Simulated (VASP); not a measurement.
Be, 2 atoms in the cell. Symmetry: Fd-3m, No. 227, cubic system. Conventional cell: a = 4.798 Å, b = 4.798 Å, c = 4.798 Å, α = 90.00°, β = 90.00°, γ = 90.00°. Be (site symmetry -43m) has 4 Be at 2.08 Å within 2.8 Å. This isn't the form of Be at room conditions, which is hcp.

- Program: VASP 6.6.1
- Task: single point
- Functional: PBE
- Potentials or basis: VASP PAW PBE potentials, release 64 (Be)
- Cutoff: 520 eV
- k mesh: 19 × 19 × 19
- Occupations: fermi-dirac, width 0.0612256 eV
- Spin: no spin polarisation
- Dipole correction: no
- Further INCAR settings: ALGO = Normal; EDIFF = 1e-06; NBANDS = 9

Potentials or basis: VASP PAW PBE potentials, release 64 (Be).

Command:

```console
$ cat potpaw_PBE.64/Be/POTCAR > POTCAR
$ mpirun -np 1 vasp_std > vasp.out
```

Hardware: 1 thread of Intel Xeon 8481C, with other jobs on the host.

How long does it take, and how much memory?

It took 18 s on 1 thread of Intel Xeon 8481C, with other jobs on the host, peak memory 0.18 GiB. Counts: scf iterations 10, k points 220.
